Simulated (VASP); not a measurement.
# Si (P-1) in VASP: single point with LDA

Aim: the single point of Si with LDA.

Everything below comes from runs of VASP 6.6.1. Logs are shortened: lines on timing, memory, paths and dates and some standing lists are left out, and cuts for length are marked.

### Step 1. The cell of the first run

The typed cell holds 2 atoms: a = 3.537 Å, b = 3.539 Å, c = 3.511 Å, α = 100.62°, β = 95.53°, γ = 137.75°.

### Step 2. Single point, LDA (equal xy, yz and zx shear strains of -2 %)

File INCAR:

```
SYSTEM = Si
ALGO = Normal
EDIFF = 1E-7
ENCUT = 520
GGA = CA
ISIF = 2
ISMEAR = -1
LASPH = .TRUE.
LCHARG = .FALSE.
LREAL = .FALSE.
LWAVE = .FALSE.
NBANDS = 11
NELM = 80
PREC = Accurate
SIGMA = 0.05
```

File KPOINTS:

```
k-points
0
G
  16 16 16
  0 0 0
```

File POSCAR:

```
Si
1.0
   -2.2874350000      2.3782600000      1.2738250000
    2.2619350000     -2.4037600000      1.2761750000
    2.2400650000      2.3587400000     -1.3211950000
Si
2
Direct
    0.8070000000      0.5570000000      0.2500000000
    0.1930000000      0.4430000000      0.7500000000
```

Potentials or basis: VASP PAW LDA potentials, release 64 (Si).

Command:

```bash
cat potpaw_LDA.64/Si/POTCAR > POTCAR
mpirun -np 1 vasp_std > vasp.out
```

OUTCAR:

```text
SYSTEM = Si
   EDIFF = 1E-7
   ENCUT = 520
   GGA = CA
   ISIF = 2
   ISMEAR = -1
   LASPH = .TRUE.
   LREAL = .FALSE.
   NELM = 80
   PREC = Accurate

 ion  position               nearest neighbor table
   1  0.807  0.557  0.250-   2 2.38   2 2.39   2 2.44   2 2.47   2 2.72   2 2.77
   2  0.193  0.443  0.750-   1 2.38   1 2.39   1 2.44   1 2.47   1 2.72   1 2.77

  LATTYP: Found a triclinic cell.
 ALAT       =     3.5371046970
 B/A-ratio  =     1.2729196796
 C/A-ratio  =     0.7210007070
 COS(alpha) =     0.0198960208
 COS(beta)  =     0.3598393563
 COS(gamma) =     0.6569563777

  Lattice vectors:

 A1 = (  -2.2874350000,   2.3782600000,   1.2738250000)
 A2 = (  -4.5020000000,   0.0450200000,   0.0450200000)
 A3 = (  -0.0255000000,  -0.0255000000,   2.5500000000)

Analysis of symmetry for initial positions (statically):
=====================================================================
 Subroutine PRICEL returns:
 Original cell was already a primitive cell.

 Routine SETGRP: Setting up the symmetry group for a
 triclinic supercell.

 Subroutine GETGRP returns: Found  2 space group operations
 (whereof  2 operations were pure point group operations)
 out of a pool of  2 trial point group operations.

The static configuration has the point symmetry S_2 .

Analysis of symmetry for dynamics (positions and initial velocities):
=====================================================================
 Subroutine PRICEL returns:
 Original cell was already a primitive cell.

 Routine SETGRP: Setting up the symmetry group for a
 triclinic supercell.

 Subroutine GETGRP returns: Found  2 space group operations
 (whereof  2 operations were pure point group operations)
 out of a pool of  2 trial point group operations.

The dynamic configuration has the point symmetry S_2 .

 Subroutine INISYM returns: Found  2 space group operations
 (whereof  2 operations are pure point group operations),
 and found     1 'primitive' translations

----------------------------------------------------------------------------------------

                                     Primitive cell

  volume of cell :      27.1824

  direct lattice vectors                    reciprocal lattice vectors
    -2.287435000  2.378260000  1.273825000     0.006094776  0.215108711  0.394368898
     2.261935000 -2.403760000  1.276175000     0.226130364  0.006206106  0.394480227
     2.240065000  2.358740000 -1.321195000     0.224301178  0.213390855  0.004376920

  length of vectors
     3.537104697  3.538790007  3.510997269     0.449261317  0.454739604  0.309622081
[... 89 lines left out ...]
   POTIM  = 0.5000    time-step for ionic-motion
   TEBEG  =    0.0;   TEEND  =   0.0 temperature during run
   PSTRESS=    0.0 pullay stress
   NELECT =       8.0000    total number of electrons
   NUPDOWN=      -1.0000    fix difference up-down
   EMIN   =  10.00;   EMAX   =-10.00  energy-range for DOS
   EFERMI =   0.00;   METHOD = LEGACY
   ISMEAR =    -1;   SIGMA  =   0.05  broadening in eV -4-tet -1-fermi 0-gaus
   EFERMI_NEDOS =   21; number of points for ismear=-14 and -15
   IALGO  =     38    algorithm
   IMIX   =      4    mixing-type and parameters
     AMIX     =   0.40;   BMIX     =  1.00
     AMIX_MAG =   1.60;   BMIX_MAG =  1.00
  volume/ion in A,a.u.               =      13.59        91.72
  Fermi-wavevector in a.u.,A,eV,Ry     =   1.088952  2.057822 16.134022  1.185817
  Thomas-Fermi vector in A             =   2.225145
   LORBIT       =      0    0 simple, 1 ext, 2 COOP (PROOUT), +10 PAW based schemes
   GGA     = CA    functional components
   LHFCALC =     F    Hartree Fock is set to
   AEXX    =    0.0000 exact exchange contribution
   IVDW    =     0    specifies the selected vdW correction
   LEPSILON=     F    determine dielectric tensor
   LRPA    =     F    only Hartree local field effects (RPA)
 non-spin polarized calculation
  energy-cutoff  :      520.00
  volume of cell :       27.18
 maximum number of plane-waves:       750
   NGX = 13   NGY = 13   NGZ = 13

 number of electron       8.0000000 magnetization

 Free energy of the ion-electron system (eV)
  ---------------------------------------------------
  ext. energy  EPLUGINS =         0.00000000
  ---------------------------------------------------
  free energy    TOTEN  =       -11.41095436 eV

  energy without entropy =      -11.40520052  energy(sigma->0) =      -11.40807744

 E-fermi :  10.6605     XC(G=0): -11.4550

 val. band max:       10.6597989508   @ k =   0.1250   0.1250   0.4375
 cond. band min:      10.6617887828   @ k =   0.4375   0.3125   0.0625
 fundamental gap:      0.0019898321
 Fermi energy:        10.6604844877

 k-point     1 :       0.0000    0.0000    0.0000
  band No.  band energies     occupation
      1      -4.0924      2.00000
      2       7.6201      2.00000
      3       8.3012      2.00000
      4       8.9532      2.00000
      5      11.8212      0.00000
      6      18.4522      0.00000
      7      19.7309      0.00000
      8      20.5674      0.00000
      9      21.0283      0.00000
     10      21.3849      0.00000
     11      22.5474      0.00000
[... 309 lines left out ...]
 k-point    24 :      -0.1250    0.0625    0.0000
  band No.  band energies     occupation
      1      -3.8785      2.00000
      2       6.3947      2.00000
      3       8.1253      2.00000
      4      10.2586      1.99935
      5      12.6491      0.00000
      6      16.5877      0.00000
      7      18.9892      0.00000
      8      19.7584      0.00000
      9      20.7657      0.00000
     10      21.5885      0.00000
     11      22.9057      0.00000

 [... further k-points ...]

------------------------ aborting loop because EDIFF is reached ----------------------------------------

  FORCE on cell =-STRESS in cart. coord.  units (eV):
  Direction    XX          YY          ZZ          XY          YZ          ZX
  --------------------------------------------------------------------------------------
  -------------------------------------------------------------------------------------
  Total        1.7002584      2.1520840      1.7331229      0.2849183      0.2738850      0.1926408
  in kB      100.2161327    126.8474990    102.1532193     16.7935699     16.1432497     11.3545757
  external PRESSURE =     109.7389503 kB  Pullay stress =       0.0000000 kB

 VOLUME and BASIS-vectors are now :
 -----------------------------------------------------------------------------
  energy-cutoff  :      520.00
  volume of cell :       27.18
      direct lattice vectors                 reciprocal lattice vectors
    -2.287435000  2.378260000  1.273825000     0.006094776  0.215108711  0.394368898
     2.261935000 -2.403760000  1.276175000     0.226130364  0.006206106  0.394480227
     2.240065000  2.358740000 -1.321195000     0.224301178  0.213390855  0.004376920

 POSITION                                       TOTAL-FORCE (eV/Angst)
 -----------------------------------------------------------------------------------
     -0.02605      1.17005      1.40851        -0.055820      0.023094      0.014929
      2.24061      1.16319     -0.17970         0.055820     -0.023094     -0.014929
 -----------------------------------------------------------------------------------
    total drift:                                0.000000     -0.000000     -0.000000

  FREE ENERGIE OF THE ION-ELECTRON SYSTEM (eV)
  ---------------------------------------------------
  free  energy   TOTEN  =       -11.4109543612 eV

  energy  without entropy=      -11.4052005232  energy(sigma->0) =      -11.40807744
```

Wall time 5.3 min (1 thread of Intel Xeon 8481C, shared host); peak memory 0.55 GiB.

Results:

* Free energy: -11.4110 eV
* Pressure: 11.0 GPa
* Largest force: 0.062 eV/Å
* Band gap on the k mesh: zero (bands 4 and 5 overlap by 7.46 eV)

Forces in eV/Å, atoms in the order of the input:
```
Si  -0.056  0.023  0.015
Si   0.056 -0.023 -0.015
```

Caveat: the cell differs from its parent crystal (equal xy, yz and zx shear strains of -2 %); the cell stands under pressure.
